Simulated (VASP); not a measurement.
# Al16CN16 (a cell with a defect) in VASP: a series of runs

Al16CN16 (a cell with a defect) is run at these levels: PBE, HSE06; tasks: single point.

All numbers are computed with VASP 6.6.1; they aren't measurements. Logs are shortened: lines on timing, memory, paths and dates and some standing lists are left out, and cuts for length are marked.

## Step 1: The cell of the first run

The cell holds a defect, 33 atoms: a = 6.260 Å, b = 6.260 Å, c = 10.035 Å, α = 90.00°, β = 90.00°, γ = 120.00°.

## Step 2: Single point, PBE

File INCAR:

```
PREC = Accurate
ENCUT = 520
EDIFF = 1E-6
ISMEAR = -1
SIGMA = 0.01
LREAL = Auto
LASPH = True
NELM = 120
ALGO = Normal
ISIF = 2
LWAVE = False
LCHARG = True
GGA = PE
LELF = True
LVHAR = True
NBANDS = 88
GGA_COMPAT = False
ISYM = -1
```

File KPOINTS:

```
explicit points
1
Reciprocal
  0.25000000   0.25000000   0.25000000 1
```

File POSCAR:

```
Al16CN16
1.0
    6.2595139092      0.0000000618      0.0000000000
   -3.1297570081      5.4208980298      0.0000000000
    0.0000000000      0.0000000000     10.0348065900
Al N C
16 16 1
Direct
    0.3398647056      0.1640901620      0.2436622044
    0.2030708344      0.3504506789      0.5101852943
    0.3338102600      0.1551237638      0.7538398227
    0.1713851304      0.3280622740      0.9891572699
    0.3402838669      0.6602017184      0.2422014996
    0.1709466935      0.8242656634      0.4962473975
    0.3407746344      0.6651403764      0.7510140636
    0.1710291083      0.8273103035      1.0000137492
    0.8400269600      0.1632902705      0.2183359087
    0.6608281229      0.3505434002      0.5120492152
    0.8381544195      0.1630113006      0.7291791821
    0.6701074052      0.3281307430      0.9894421208
    0.8357614229      0.6605760581      0.2427307338
    0.6619299387      0.8006786501      0.4988223775
    0.8412169168      0.6649121611      0.7517512623
    0.6712435058      0.8279522707      0.9900748411
    0.3378261828      0.1649872192      0.4373821332
    0.1795317725      0.3299017658      0.1783004276
    0.3327580004      0.1562650291      0.9391798899
    0.1893277642      0.3347638574      0.6972222944
    0.3362426779      0.6591020475      0.4328552140
    0.1730819559      0.8272740269      0.1890188791
    0.3355262327      0.6649086004      0.9368642935
    0.1725484685      0.8256256582      0.6856904454
    0.8622717010      0.2195625052      0.5235748779
    0.6693376904      0.3295197594      0.1790780481
    0.8360083689      0.1624245583      0.9303506074
    0.6607090517      0.3338220622      0.6988429908
    0.8391919709      0.6562423001      0.4336216170
    0.6694344964      0.8206543605      0.1765990296
    0.8412945540      0.6654207608      0.9375964137
    0.6688296575      0.8162411187      0.6883588788
   -0.1842712706      0.1042639301      0.4054080438
```

Potentials or basis: VASP PAW PBE potentials, release 64 (Al, N, C).

On the command line:

```bash
$ cat potpaw_PBE.64/Al/POTCAR potpaw_PBE.64/N/POTCAR potpaw_PBE.64/C/POTCAR > POTCAR
$ mpirun -np 1 vasp_std > vasp.out
```

OUTCAR:

```text
PREC = Accurate
   ENCUT = 520
   EDIFF = 1E-6
   ISMEAR = -1
   LREAL = Auto
   LASPH = True
   NELM = 120
   ISIF = 2
   GGA = PE
   ISYM = -1

 ion  position               nearest neighbor table
   1  0.340  0.164  0.244-  18 1.89  26 1.90  22 1.91  17 1.94   8 3.05   5 3.10  13 3.11  12 3.12
                             4 3.13   6 3.13   9 3.14   9 3.14  13 3.15   5 3.16   2 3.20  10 3.21
   2  0.203  0.350  0.510-  21 1.85  25 1.87  20 1.88  17 1.89  33 2.37  14 2.85  10 2.87  11 2.96
                             7 2.96   3 3.02   6 3.07   5 3.17   1 3.20   6 3.20
   3  0.334  0.155  0.754-  20 1.85  28 1.86  19 1.86  24 1.91   4 2.98  12 2.99  10 3.01   2 3.02
                             8 3.04  15 3.08   7 3.09  11 3.14  11 3.14   6 3.15   7 3.17  15 3.18
   4  0.171  0.328  0.989-  19 1.87  18 1.90  23 1.90  27 1.91   9 2.92   3 2.98   7 3.01   5 3.11
                            12 3.12   1 3.13   8 3.13  16 3.13  16 3.13   8 3.14  12 3.14  11 3.17
   5  0.340  0.660  0.242-  22 1.89  30 1.90  18 1.90  21 1.91   8 3.04  13 3.10  16 3.10   1 3.10
                            14 3.11   4 3.11   6 3.13   9 3.13   9 3.15   1 3.16  13 3.16   2 3.17
   6  0.171  0.824  0.496-  21 1.90  24 1.90  29 1.91  17 1.94   2 3.07  10 3.09  14 3.12   7 3.12
                             5 3.13  15 3.13  13 3.13   1 3.13   3 3.15  14 3.15  10 3.19   2 3.20
   7  0.341  0.665  0.751-  23 1.87  20 1.87  32 1.89  24 1.90   2 2.96  16 2.99   4 3.01  14 3.08
                             8 3.08   3 3.09   6 3.12  11 3.12  15 3.13  15 3.13  11 3.15   3 3.17
   8  0.171  0.827  0.000-  23 1.88  19 1.88  31 1.89  22 1.90   5 3.04  13 3.04   3 3.04   1 3.05
                            15 3.07   7 3.08   4 3.13  16 3.13  12 3.13  12 3.13  16 3.13   4 3.14
   9  0.840  0.163  0.218-  26 1.87  18 1.88  30 1.90  33 1.90   4 2.92  16 2.92  12 2.93   5 3.13
                            13 3.14   1 3.14  13 3.14   1 3.14   5 3.15
  10  0.661  0.351  0.512-  25 1.82  29 1.84  28 1.88  17 1.91  33 2.44  14 2.82   2 2.87  11 2.94
                            15 2.95   3 3.01   6 3.09  13 3.18   6 3.19   1 3.21
  11  0.838  0.163  0.729-  28 1.91  32 1.92  20 1.93  27 2.02  25 2.09  10 2.94   2 2.96  14 3.03
                             7 3.12  15 3.14   3 3.14  15 3.14   3 3.14   7 3.15   4 3.17  12 3.18
  12  0.670  0.328  0.989-  27 1.89  19 1.90  31 1.90  26 1.90   9 2.93   3 2.99  15 3.00  13 3.12
                             1 3.12   4 3.12  16 3.13   8 3.13   8 3.13  16 3.13   4 3.14  11 3.18
  13  0.836  0.661  0.243-  30 1.89  26 1.90  22 1.91  29 1.92   8 3.04  14 3.08   5 3.10   1 3.11
                            16 3.11  12 3.12   6 3.13   9 3.14   9 3.14   1 3.15   5 3.16  10 3.18
  14  0.662  0.801  0.499-  29 1.87  21 1.89  33 1.89  32 1.90  25 2.28  10 2.82   2 2.85  11 3.03
                            15 3.06   7 3.08  13 3.08   5 3.11   6 3.12   6 3.15
  15  0.841  0.665  0.752-  31 1.86  32 1.87  28 1.87  24 1.91  10 2.95  16 3.00  12 3.00  14 3.06
                             8 3.07   3 3.08   6 3.13   7 3.13   7 3.13  11 3.14  11 3.14   3 3.18
  16  0.671  0.828  0.990-  30 1.87  31 1.88  23 1.90  27 1.91   9 2.92   7 2.99  15 3.00   5 3.10
                            13 3.11  12 3.13   4 3.13   4 3.13   8 3.13   8 3.13  12 3.13  11 3.19
  17  0.338  0.165  0.437-   2 1.89  10 1.91   6 1.94   1 1.94
  18  0.180  0.330  0.178-   9 1.88   1 1.89   4 1.90   5 1.90
  19  0.333  0.156  0.939-   3 1.86   4 1.87   8 1.88  12 1.90
  20  0.189  0.335  0.697-   3 1.85   7 1.87   2 1.88  11 1.93
  21  0.336  0.659  0.433-   2 1.85  14 1.89   6 1.90   5 1.91
  22  0.173  0.827  0.189-   5 1.89   8 1.90  13 1.91   1 1.91
[... 154 lines left out ...]
   GGA     = PE    functional components
   LHFCALC =     F    Hartree Fock is set to
   AEXX    =    0.0000 exact exchange contribution
   IVDW    =     0    specifies the selected vdW correction
   LEPSILON=     F    determine dielectric tensor
   LRPA    =     F    only Hartree local field effects (RPA)
 non-spin polarized calculation
  energy-cutoff  :      520.00
  volume of cell :      340.50
 maximum number of plane-waves:      9148
 NGX is ok and might be reduce to    48

 number of electron     132.0000002 magnetization

 Free energy of the ion-electron system (eV)
  ---------------------------------------------------
  ext. energy  EPLUGINS =         0.00000000
  ---------------------------------------------------
  free energy    TOTEN  =      -243.01826014 eV

  energy without entropy =     -243.01826012  energy(sigma->0) =     -243.01826013

 E-fermi :   8.4965     XC(G=0): -10.9510

 val. band max:        8.3238712668   @ k =   0.2500   0.2500   0.2500
 cond. band min:       8.6692109679   @ k =   0.2500   0.2500   0.2500
 fundamental gap:      0.3453397011
 Fermi energy:         8.4965420141

 k-point     1 :       0.2500    0.2500    0.2500
  band No.  band energies     occupation
      1     -10.9789      2.00000
      2      -8.3946      2.00000
      3      -8.0274      2.00000
      4      -7.8954      2.00000
      5      -7.5760      2.00000
      6      -7.5286      2.00000
[... 70 lines left out ...]
     77      13.0971      0.00000
     78      13.2919      0.00000
 [bands above 78 left out]

------------------------ aborting loop because EDIFF is reached ----------------------------------------

  FORCE on cell =-STRESS in cart. coord.  units (eV):
  Direction    XX          YY          ZZ          XY          YZ          ZX
  --------------------------------------------------------------------------------------
  -------------------------------------------------------------------------------------
  Total       14.5153491      9.0120564     21.1124831     -9.0792623      0.7207518     -0.0230704
  in kB       68.2994510     42.4046643     99.3411177    -42.7208898      3.3913724     -0.1085539
  external PRESSURE =      70.0150777 kB  Pullay stress =       0.0000000 kB

 VOLUME and BASIS-vectors are now :
 -----------------------------------------------------------------------------
  energy-cutoff  :      520.00
  volume of cell :      340.50
      direct lattice vectors                 reciprocal lattice vectors
     6.259513909  0.000000062  0.000000000     0.159756813  0.092235641  0.000000000
    -3.129757008  5.420898030  0.000000000    -0.000000002  0.184471279  0.000000000
     0.000000000  0.000000000 10.034806590     0.000000000  0.000000000  0.099653141

 POSITION                                       TOTAL-FORCE (eV/Angst)
 -----------------------------------------------------------------------------------
      1.61383      0.88952      2.44510         0.005653     -0.000579     -0.003043
      0.17430      1.89976      5.11961        -0.004943     -0.002808      0.000660
      1.60399      0.84091      7.56464        -0.004986      0.003380      0.005870
      0.04603      1.77839      9.92600        -0.002126     -0.004842      0.001099
      0.06374      3.57889      2.43045        -0.001325      0.000900      0.010683
     -1.50971      4.46826      4.97975         0.003587     -0.002004     -0.010922
[... 25 lines left out ...]
      1.63191      4.42476      6.90755        -0.000461     -0.000506     -0.003392
      4.77974      0.56520      4.06819        -0.002238     -0.063982     -0.134100
 -----------------------------------------------------------------------------------
    total drift:                                0.022756     -0.011394      0.009717

  FREE ENERGIE OF THE ION-ELECTRON SYSTEM (eV)
  ---------------------------------------------------
  free  energy   TOTEN  =      -243.0182601404 eV

  energy  without entropy=     -243.0182601173  energy(sigma->0) =     -243.01826013
```

OSZICAR:

```text
N       E                     dE             d eps       ncg     rms          rms(c)
DAV:   1     0.570589820738E+03    0.57059E+03   -0.61954E+04   176   0.136E+03
DAV:   2    -0.221777291796E+03   -0.79237E+03   -0.76580E+03   224   0.278E+02
DAV:   3    -0.279178335184E+03   -0.57401E+02   -0.56990E+02   208   0.781E+01
DAV:   4    -0.280092840730E+03   -0.91451E+00   -0.91063E+00   216   0.106E+01
DAV:   5    -0.280110545759E+03   -0.17705E-01   -0.17690E-01   208   0.147E+00    0.344E+01
DAV:   6    -0.243349362773E+03    0.36761E+02   -0.14972E+02   208   0.346E+01    0.125E+01
DAV:   7    -0.243169759228E+03    0.17960E+00   -0.47704E+00   208   0.718E+00    0.825E+00
DAV:   8    -0.243036138332E+03    0.13362E+00   -0.98334E-01   208   0.356E+00    0.155E+00
DAV:   9    -0.243012832761E+03    0.23306E-01   -0.16038E-01   216   0.145E+00    0.687E-01
DAV:  10    -0.243017037210E+03   -0.42044E-02   -0.46577E-02   200   0.682E-01    0.335E-01
DAV:  11    -0.243017688044E+03   -0.65083E-03   -0.53924E-03   208   0.303E-01    0.169E-01
DAV:  12    -0.243018216838E+03   -0.52879E-03   -0.15823E-03   208   0.152E-01    0.646E-02
DAV:  13    -0.243018248362E+03   -0.31524E-04   -0.23427E-04   216   0.606E-02    0.245E-02
DAV:  14    -0.243018257877E+03   -0.95154E-05   -0.55765E-05   216   0.275E-02    0.982E-03
DAV:  15    -0.243018260049E+03   -0.21715E-05   -0.74293E-06   208   0.112E-02    0.571E-03
DAV:  16    -0.243018260140E+03   -0.91562E-07   -0.13801E-06   144   0.466E-03
   1 F= -.24301826E+03 E0= -.24301826E+03  d E =-.231617E-07
```

stdout:

```text
POSCAR found type information on POSCAR AlN C
 POSCAR found :  3 types and      33 ions
 scaLAPACK will be used
 LDA part: xc-table for (Slater+PW92), standard interpolation
 POSCAR, INCAR and KPOINTS ok, starting setup
 FFT: planning ... GRIDC
 FFT: planning ... GRID_SOFT
 FFT: planning ... GRID
 WAVECAR not read
 entering main loop
```

It took 3 min on 1 thread of Intel Xeon 8259CL, shared host; peak memory 0.42 GiB.

Results:

* Free energy: -243.0183 eV
* Pressure: 7.0 GPa
* Largest force: 0.149 eV/Å

Forces in eV/Å, atoms in the order of the input:
```
Al   0.006 -0.001 -0.003
Al  -0.005 -0.003  0.001
Al  -0.005  0.003  0.006
Al  -0.002 -0.005  0.001
Al  -0.001  0.001  0.011
Al   0.004 -0.002 -0.011
Al   0.003 -0.005  0.000
Al  -0.006 -0.002  0.004
Al   0.005 -0.006  0.016
Al   0.008 -0.004 -0.001
Al  -0.001  0.003 -0.013
Al  -0.005 -0.002  0.004
Al   0.004 -0.003  0.003
Al   0.005  0.003  0.000
Al  -0.004 -0.002 -0.001
Al  -0.003 -0.003  0.000
N    0.000  0.001 -0.001
N   -0.003 -0.001 -0.001
N    0.005  0.002 -0.004
N    0.001 -0.001  0.004
N   -0.006 -0.003 -0.004
N   -0.001 -0.002 -0.002
N    0.004  0.005  0.001
N    0.000  0.003  0.003
N   -0.008  0.072  0.109
N    0.001 -0.001 -0.001
N    0.004  0.005  0.005
N   -0.003  0.000  0.006
N    0.000  0.003 -0.002
N    0.000  0.002  0.004
N    0.005  0.006  0.001
N    0.000 -0.001 -0.003
C   -0.002 -0.064 -0.134
```

(Part 1 of 3 ends here.)
